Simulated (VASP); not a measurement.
Here is a VASP 6.6.1 calculation.

Contents of INCAR:

```
  PREC = Accurate
  ENCUT = 600
  EDIFF = 1E-7
  ISMEAR = 0
  SIGMA = 0.1
  LREAL = F
  LASPH = T
  NELM = 100
  ALGO = Fast
  ISIF = 3
  LWAVE = F
  LCHARG = F
  GGA = PE
  IBRION = 2
  NSW = 100
  EDIFFG = -0.01
```

Contents of KPOINTS:

```
regular mesh
0
Gamma
  12 12 12
```

POSCAR

```
CsSc2
1.0
    0.0000000000      3.7307947587      3.7307947587
    3.7307947587      0.0000000000      3.7307947587
    3.7307947587      3.7307947587      0.0000000000
Cs Sc
1 2
Direct
    0.0000000000      0.0000000000      0.0000000000
    0.2500000000      0.2500000000      0.2500000000
    0.7500000000      0.7500000000      0.7500000000
```

Potentials or basis: VASP PAW PBE potentials, release 64 (Cs_sv, Sc_sv).

Command:

```sh
$ cat potpaw_PBE.64/Cs_sv/POTCAR potpaw_PBE.64/Sc_sv/POTCAR > POTCAR
$ mpirun -np 1 vasp_std > vasp.out
```

Problem. What does it give for the relaxed volume?

Solution. 34.91 Å³/atom.

Problem. Estimate the space group after relaxing (to 0.1 Å).

Solution. Fm-3m (No. 225).

The path:
```
step  energy change (eV)  largest force (eV/Å)  pressure (GPa)  volume (Å³)
   1              0.0000                0.0000            0.16       103.86
   2             -0.0004                0.0000            0.06       104.38
   3             -0.0004                0.0000            0.01       104.73
```

The PBE cell relaxation behind this (3 atoms in its input) took 17 min on one MPI rank of Intel Xeon Platinum 8488C (Sapphire Rapids). The host was shared with other jobs, which can slow a run.
